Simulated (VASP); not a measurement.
# Li4GeN2 (P4/mmm) in VASP: single point with PBE

Aim: the single point of Li4GeN2 with PBE.

All numbers are computed with VASP 6.6.1; they aren't measurements. Logs are shortened: lines on timing, memory, paths and dates and some standing lists are left out, and cuts for length are marked.

### 1 The cell of the first run

The structure is tetragonal, space group P4/mmm (No. 123). The conventional cell has a = 5.521 Å, b = 5.521 Å, c = 2.523 Å, α = 90.00°, β = 90.00°, γ = 90.00°. Within 3.0 Å of Li (site symmetry m2m) lie 1 Ge at 2.27 Å and 4 Li at 2.31 to 2.52 Å and 4 N at 2.35 Å. Ge (site symmetry 4/mmm) has 4 Li at 2.27 Å and 2 Ge at 2.52 Å and 8 N at 3.04 Å within 3.1 Å. Within 3.1 Å of N (site symmetry mmm) lie 8 Li at 2.35 Å and 2 N at 2.52 Å and 4 Ge at 3.04 Å.

The cell was generated, and may not be a known phase.

### 2 Single point, PBE

INCAR

```
PREC     = Accurate       # precision mode
ENCUT    = 750            # plane-wave cutoff, eV
EDIFF    = 1E-6           # SCF threshold, eV
ISMEAR   = 0              # smearing method
SIGMA    = 0.15           # smearing width, eV
LREAL    = False          # projectors in reciprocal space
LASPH    = True           # aspherical terms in the spheres
NELM     = 120            # most SCF steps
ALGO     = Normal         # electronic algorithm
ISIF     = 2              # what is computed and relaxed
LWAVE    = False          # write WAVECAR
LCHARG   = True           # write CHGCAR
GGA      = PE             # functional
LELF     = True           # ELF
LVHAR    = True         
NBANDS   = 27             # bands
GGA_COMPAT= False
```

KPOINTS

```
Automatic mesh
0
Gamma
  2 2 4
```

POSCAR

```
Li4GeN2
1.0
    5.5213832339      0.0000000000      0.0000000000
    0.0000000000      5.5213832339      0.0000000000
    0.0000000000      0.0000000000      2.5230134329
Li Ge N
4 1 2
Direct
    0.2909812003      0.2909812003      0.0000000000
    0.7090187997      0.2909812003      0.0000000000
    0.7090187997      0.7090187997      0.0000000000
    0.2909812003      0.7090187997      0.0000000000
    0.0000000000      0.0000000000      0.0000000000
    0.0000000000      0.5000000000      0.5000000000
    0.5000000000      0.0000000000      0.5000000000
```

Potentials or basis: VASP PAW PBE potentials, release 64 (Li_sv, Ge_d, N).

Command:

```console
$ cat potpaw_PBE.64/Li_sv/POTCAR potpaw_PBE.64/Ge_d/POTCAR potpaw_PBE.64/N/POTCAR > POTCAR
$ mpirun -np 1 vasp_std > vasp.out
```

OUTCAR:

```text
PREC = Accurate
   ENCUT = 750
   EDIFF = 1E-6
   ISMEAR = 0
   LREAL = False
   LASPH = True
   NELM = 120
   ISIF = 2
   GGA = PE

 ion  position               nearest neighbor table
   1  0.291  0.291  0.000-   5 2.27   4 2.31   2 2.31
   2  0.709  0.291  0.000-   5 2.27   3 2.31   1 2.31
   3  0.709  0.709  0.000-   5 2.27   4 2.31   2 2.31
   4  0.291  0.709  0.000-   5 2.27   3 2.31   1 2.31
   5  0.000  0.000  0.000-   1 2.27   2 2.27   3 2.27   4 2.27
   6  0.000  0.500  0.500-
   7  0.500  0.000  0.500-

  LATTYP: Found a simple tetragonal cell.
 ALAT       =     5.5213832339
 C/A-ratio  =     0.4569531449

  Lattice vectors:

 A1 = (   5.5213832339,   0.0000000000,   0.0000000000)
 A2 = (   0.0000000000,   5.5213832339,   0.0000000000)
 A3 = (   0.0000000000,   0.0000000000,   2.5230134329)

Analysis of symmetry for initial positions (statically):
=====================================================================
 Subroutine PRICEL returns:
 Original cell was already a primitive cell.

 Routine SETGRP: Setting up the symmetry group for a
 simple tetragonal supercell.

 Subroutine GETGRP returns: Found 16 space group operations
 (whereof 16 operations were pure point group operations)
 out of a pool of 16 trial point group operations.

The static configuration has the point symmetry D_4h.

Analysis of symmetry for dynamics (positions and initial velocities):
=====================================================================
 Subroutine PRICEL returns:
 Original cell was already a primitive cell.

 Routine SETGRP: Setting up the symmetry group for a
 simple tetragonal supercell.

 Subroutine GETGRP returns: Found 16 space group operations
 (whereof 16 operations were pure point group operations)
 out of a pool of 16 trial point group operations.

The dynamic configuration has the point symmetry D_4h.

 Subroutine INISYM returns: Found 16 space group operations
 (whereof 16 operations are pure point group operations),
 and found     1 'primitive' translations

----------------------------------------------------------------------------------------

                                     Primitive cell

  volume of cell :      76.9158

  direct lattice vectors                    reciprocal lattice vectors
     5.521383234  0.000000000  0.000000000     0.181114036  0.000000000  0.000000000
     0.000000000  5.521383234  0.000000000     0.000000000  0.181114036  0.000000000
     0.000000000  0.000000000  2.523013433     0.000000000  0.000000000  0.396351437

  length of vectors
     5.521383234  5.521383234  2.523013433     0.181114036  0.181114036  0.396351437

  position of ions in fractional coordinates (direct lattice)
     0.290981200  0.290981200  0.000000000
     0.709018800  0.290981200  0.000000000
     0.709018800  0.709018800  0.000000000
     0.290981200  0.709018800  0.000000000
     0.000000000  0.000000000  0.000000000
     0.000000000  0.500000000  0.500000000
     0.500000000  0.000000000  0.500000000

  ion indices of the primitive-cell ions
   primitive index   ion index
                 1           1
                 2           2
                 3           3
                 4           4
                 5           5
                 6           6
                 7           7

----------------------------------------------------------------------------------------

 KPOINTS: Automatic mesh

Automatic generation of k-mesh.
 Grid dimensions read from file:
 generate k-points for:    2    2    4

 Generating k-lattice:

  Cartesian coordinates                     Fractional coordinates (reciprocal lattice)
     0.090557018  0.000000000  0.000000000     0.500000000  0.000000000  0.000000000
     0.000000000  0.090557018  0.000000000     0.000000000  0.500000000  0.000000000
     0.000000000  0.000000000  0.099087859     0.000000000  0.000000000  0.250000000

  Length of vectors
     0.090557018  0.090557018  0.099087859

  Shift w.r.t. Gamma in fractional coordinates (k-lattice)
     0.000000000  0.000000000  0.000000000

 Subroutine IBZKPT returns following result:
 ===========================================

 Found      9 irreducible k-points:

 Following reciprocal coordinates:
            Coordinates               Weight
  0.000000  0.000000  0.000000      1.000000
  0.500000  0.000000  0.000000      2.000000
  0.500000  0.500000  0.000000      1.000000
  0.000000  0.000000  0.250000      2.000000
  0.500000  0.000000  0.250000      4.000000
  0.500000  0.500000  0.250000      2.000000
  0.000000  0.000000  0.500000      1.000000
  0.500000  0.000000  0.500000      2.000000
  0.500000  0.500000  0.500000      1.000000
   k-points           NKPTS =      9   k-points in BZ     NKDIM =      9   number of bands    NBANDS=     27
   number of dos      NEDOS =    301   number of ions     NIONS =      7
   total plane-waves  NPLWV =  60000
   dimension x,y,z NGX =    50 NGY =   50 NGZ =   24
   dimension x,y,z NGXF=   100 NGYF=  100 NGZF=   48
   ions per type =               4   1   2
   NGX,Y,Z   is equivalent  to a cutoff of  15.05, 15.05, 15.81 a.u.
   NGXF,Y,Z  is equivalent  to a cutoff of  30.11, 30.11, 31.63 a.u.
 SYSTEM =  unknown system
   PREC   = accura    normal or accurate (medium, high low for compatibility)
   ISTART =      0    job   : 0-new  1-cont  2-samecut
   ICHARG =      2    charge: 1-file 2-atom 10-const
   ISPIN  =      1    spin polarized calculation?
   LNONCOLLINEAR =      F non collinear calculations
   LSORBIT =      F    spin-orbit coupling
   LASPH  =      T    aspherical Exc in radial PAW
   ENCUT  =  750.0 eV  55.12 Ry    7.42 a.u.  12.33 12.33  5.63*2*pi/ulx,y,z
   NELM   =    120;   NELMIN=  2; NELMDL= -5     # of ELM steps
   EDIFF  = 0.1E-05   stopping-criterion for ELM
   LREAL  =      F    real-space projection
   EDIFFG = 0.1E-04   stopping-criterion for IOM
   NSW    =      0    number of steps for IOM
   IBRION =     -1    ionic relax: 0-MD 1-quasi-New 2-CG
   NFREE  =      0    steps in history (QN), initial steepest desc. (CG)
   ISIF   =      2    stress and relaxation
   ISYM   =      2    0-nonsym 1-usesym 2-fastsym
   POTIM  = 0.5000    time-step for ionic-motion
   TEBEG  =    0.0;   TEEND  =   0.0 temperature during run
   PSTRESS=    0.0 pullay stress
   NELECT =      36.0000    total number of electrons
   NUPDOWN=      -1.0000    fix difference up-down
   EMIN   =  10.00;   EMAX   =-10.00  energy-range for DOS
   EFERMI =   0.00;   METHOD = LEGACY
   ISMEAR =     0;   SIGMA  =   0.15  broadening in eV -4-tet -1-fermi 0-gaus
   EFERMI_NEDOS =   21; number of points for ismear=-14 and -15
   IALGO  =     38    algorithm
   IMIX   =      4    mixing-type and parameters
     AMIX     =   0.40;   BMIX     =  1.00
     AMIX_MAG =   1.60;   BMIX_MAG =  1.00
  volume/ion in A,a.u.               =      10.99        74.15
  Fermi-wavevector in a.u.,A,eV,Ry     =   1.271073  2.401980 21.981940  1.615627
  Thomas-Fermi vector in A             =   2.404026
   LORBIT       =      0    0 simple, 1 ext, 2 COOP (PROOUT), +10 PAW based schemes
   GGA     = PE    functional components
   LHFCALC =     F    Hartree Fock is set to
   AEXX    =    0.0000 exact exchange contribution
   IVDW    =     0    specifies the selected vdW correction
   LEPSILON=     F    determine dielectric tensor
   LRPA    =     F    only Hartree local field effects (RPA)
 non-spin polarized calculation
 Gauss-broadening in eV      SIGMA  =   0.15
  energy-cutoff  :      750.00
  volume of cell :       76.92
 maximum number of plane-waves:      3619
 NGX is ok and might be reduce to    50

 number of electron      35.9999982 magnetization

 Free energy of the ion-electron system (eV)
  ---------------------------------------------------
  ext. energy  EPLUGINS =         0.00000000
  ---------------------------------------------------
  free energy    TOTEN  =       -25.41807215 eV

  energy without entropy =      -25.38784486  energy(sigma->0) =      -25.40295851

 E-fermi :   3.7941     XC(G=0):  -9.9764

 val. band max:        3.7807034935   @ k =   0.0000   0.0000   0.2500
 cond. band min:       3.8773511824   @ k =   0.5000   0.0000   0.2500
 fundamental gap:      0.0966476890
 Fermi energy:         3.7941314477

 k-point     1 :       0.0000    0.0000    0.0000
  band No.  band energies     occupation
      1     -41.9964      2.00000
      2     -41.9381      2.00000
      3     -41.9381      2.00000
      4     -41.8849      2.00000
      5     -21.5722      2.00000
      6     -21.3951      2.00000
[... 19 lines left out ...]
     26      12.6236      0.00000
     27      14.7074      0.00000

 k-point     2 :       0.5000    0.0000    0.0000
  band No.  band energies     occupation
      1     -41.9932      2.00000
      2     -41.9413      2.00000
      3     -41.9361      2.00000
      4     -41.8869      2.00000
      5     -21.5722      2.00000
      6     -21.3951      2.00000
[... 19 lines left out ...]
     26      13.5306      0.00000
     27      14.5936      0.00000

 k-point     3 :       0.5000    0.5000    0.0000
  band No.  band energies     occupation
      1     -41.9907      2.00000
      2     -41.9386      2.00000
      3     -41.9386      2.00000
      4     -41.8896      2.00000
      5     -21.5721      2.00000
      6     -21.3952      2.00000
[... 19 lines left out ...]
     26      14.5745      0.00000
     27      14.5822      0.00000

 k-point     4 :       0.0000    0.0000    0.2500
  band No.  band energies     occupation
      1     -41.9712      2.00000
      2     -41.9153      2.00000
      3     -41.9153      2.00000
      4     -41.8639      2.00000
      5     -21.3894      2.00000
      6     -21.3864      2.00000
[... 19 lines left out ...]
     26      11.7362      0.00000
     27      13.0861      0.00000

 k-point     5 :       0.5000    0.0000    0.2500
  band No.  band energies     occupation
      1     -41.9683      2.00000
      2     -41.9182      2.00000
      3     -41.9135      2.00000
      4     -41.8657      2.00000
      5     -21.3894      2.00000
      6     -21.3864      2.00000
[... 19 lines left out ...]
     26      12.1780      0.00000
     27      12.6049      0.00000

 k-point     6 :       0.5000    0.5000    0.2500
  band No.  band energies     occupation
      1     -41.9661      2.00000
      2     -41.9157      2.00000
      3     -41.9157      2.00000
      4     -41.8682      2.00000
      5     -21.3893      2.00000
      6     -21.3865      2.00000
[... 19 lines left out ...]
     26      13.8948      0.00000
     27      13.9175      0.00000

 k-point     7 :       0.0000    0.0000    0.5000
  band No.  band energies     occupation
      1     -41.9460      2.00000
      2     -41.8924      2.00000
      3     -41.8924      2.00000
      4     -41.8429      2.00000
      5     -21.4165      2.00000
      6     -21.4165      2.00000
[... 19 lines left out ...]
     26      11.2715      0.00000
     27      11.8580      0.00000

 k-point     8 :       0.5000    0.0000    0.5000
  band No.  band energies     occupation
      1     -41.9434      2.00000
      2     -41.8949      2.00000
      3     -41.8907      2.00000
      4     -41.8445      2.00000
      5     -21.4166      2.00000
      6     -21.4164      2.00000
[... 19 lines left out ...]
     26      10.9370      0.00000
     27      11.1028      0.00000

 k-point     9 :       0.5000    0.5000    0.5000
  band No.  band energies     occupation
      1     -41.9415      2.00000
      2     -41.8927      2.00000
      3     -41.8927      2.00000
      4     -41.8468      2.00000
      5     -21.4166      2.00000
      6     -21.4166      2.00000
[... 19 lines left out ...]
     26      11.9240      0.00000
     27      12.8435      0.00000

------------------------ aborting loop because EDIFF is reached ----------------------------------------

  FORCE on cell =-STRESS in cart. coord.  units (eV):
  Direction    XX          YY          ZZ          XY          YZ          ZX
  --------------------------------------------------------------------------------------
  -------------------------------------------------------------------------------------
  Total        0.2376577      0.2376577     -0.2859862      0.0000000      0.0000000      0.0000000
  in kB        4.9504786      4.9504786     -5.9571751      0.0000000      0.0000000      0.0000000
  external PRESSURE =       1.3145940 kB  Pullay stress =       0.0000000 kB

 VOLUME and BASIS-vectors are now :
 -----------------------------------------------------------------------------
  energy-cutoff  :      750.00
  volume of cell :       76.92
      direct lattice vectors                 reciprocal lattice vectors
     5.521383234  0.000000000  0.000000000     0.181114036  0.000000000  0.000000000
     0.000000000  5.521383234  0.000000000     0.000000000  0.181114036  0.000000000
     0.000000000  0.000000000  2.523013433     0.000000000  0.000000000  0.396351437

 POSITION                                       TOTAL-FORCE (eV/Angst)
 -----------------------------------------------------------------------------------
      1.60662      1.60662      0.00000         0.027933      0.027933     -0.000000
      3.91476      1.60662      0.00000        -0.027933      0.027933     -0.000000
      3.91476      3.91476      0.00000        -0.027933     -0.027933      0.000000
      1.60662      3.91476      0.00000         0.027933     -0.027933      0.000000
      0.00000      0.00000      0.00000         0.000000      0.000000     -0.000000
      0.00000      2.76069      1.26151         0.000000      0.000000     -0.000000
      2.76069      0.00000      1.26151         0.000000      0.000000     -0.000000
 -----------------------------------------------------------------------------------
    total drift:                                0.000000     -0.000000      0.000000

  FREE ENERGIE OF THE ION-ELECTRON SYSTEM (eV)
  ---------------------------------------------------
  free  energy   TOTEN  =       -25.4180721532 eV

  energy  without entropy=      -25.3878448601  energy(sigma->0) =      -25.40295851
```

Run time: 41 s. Hardware: 1 thread of Intel Xeon 8481C, shared host; peak memory 0.25 GiB.

Results:

```
Free energy            : -25.4181 eV
Pressure               : 0.1 GPa
Largest force          : 0.040 eV/Å
Band gap on the k mesh : zero (bands 18 and 19 overlap by 2.46 eV)
```

Forces on the atoms (eV/Å):
```
Li   0.028  0.028  0.000
Li  -0.028  0.028  0.000
Li  -0.028 -0.028  0.000
Li   0.028 -0.028  0.000
Ge   0.000  0.000  0.000
N    0.000  0.000  0.000
N    0.000  0.000  0.000
```

Stress tensor (GPa, compression positive):
```
 0.50  0.00  0.00
 0.00  0.50  0.00
 0.00  0.00 -0.60
```

Levels at points of the mesh, in eV from the Fermi level:
| k point | band 15 | band 16 | band 17 | band 18 | band 19 | band 20 | band 21 | band 22 |
| --- | --- | --- | --- | --- | --- | --- | --- | --- |
| (0.00, 0.00, 0.00) | -2.51 | -2.51 | -1.10 | 2.07 | 2.11 | 2.11 | 2.21 | 5.63 |
| (0.50, 0.00, 0.00) | -2.63 | -1.78 | -1.48 | 0.56 | 2.02 | 2.14 | 2.15 | 5.26 |
| (0.50, 0.50, 0.00) | -1.99 | -1.68 | -1.68 | -0.98 | 1.15 | 2.15 | 2.15 | 5.31 |
| (0.00, 0.00, 0.50) | -2.40 | -1.79 | -1.79 | -0.39 | -0.39 | 1.34 | 1.34 | 2.67 |
| (0.50, 0.00, 0.50) | -2.93 | -1.55 | -1.21 | -1.14 | 0.20 | 1.37 | 2.31 | 3.97 |
| (0.50, 0.50, 0.50) | -3.65 | -2.34 | -0.26 | -0.18 | 0.54 | 2.57 | 2.57 | 3.87 |

Caveat: the k points lie up to 0.62 Å⁻¹ apart, too coarse for converged energies and pressures of a metal.

The gap in the log of VASP goes by the Fermi energy; the results here count the filled bands.